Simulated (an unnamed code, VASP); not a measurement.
# F in VASP and in the unnamed code

```
F
1.0
     0.00000    2.23228    2.23228
     2.23228    0.00000    2.23228
     2.23228    2.23228    0.00000
F
2
Direct
  0.00000 0.00000 0.00000
  0.25000 0.25000 0.25000
```

Alike in both runs: task relaxation of cell and atoms; functional PBE; k mesh 16 × 16 × 16; occupations fermi-dirac, width 0.05 eV; no spin polarisation.

|  | VASP | unnamed code |
| --- | --- | --- |
| version | VASP 6.6.1 | unnamed code |
| potentials or method | VASP PAW PBE potentials, release 64 (F_h) | PAW with the unnamed code's default frozen-core files, scalar-relativistic |
| plane-wave cutoff (eV) | 910 | 420 |
| valence electrons in the cell | 14 | 14 |

|  | VASP | unnamed code | unnamed code less VASP |
| --- | --- | --- | --- |
| relaxed volume (Å³/atom) | 12.97 | 14.47 | +1.507 |
| relaxed cell length with the largest relative difference (Å) | 3.323 | 3.447 | +0.1240 |

One of these differences is far larger than is usual between the two programs; its cause wasn't traced.

Noted on VASP's run: the cutoff is short for stress, so the pressure is rough; the volume moved by over 15 %.

Cost of the runs:

- unnamed code: 29 s of wall time on 1 thread (processor not recorded), started by `dft run input.yaml --threads 1 --pin off --max-ram 2048MiB --backend cpu --events-out ev --progress --plain --runs-dir out`.

Each time is that of a single run on a host shared with other jobs, which can slow it. The unnamed code's time covers its whole relaxation, of 13 steps. The unnamed code was a development build. These times show the scale of the cost.
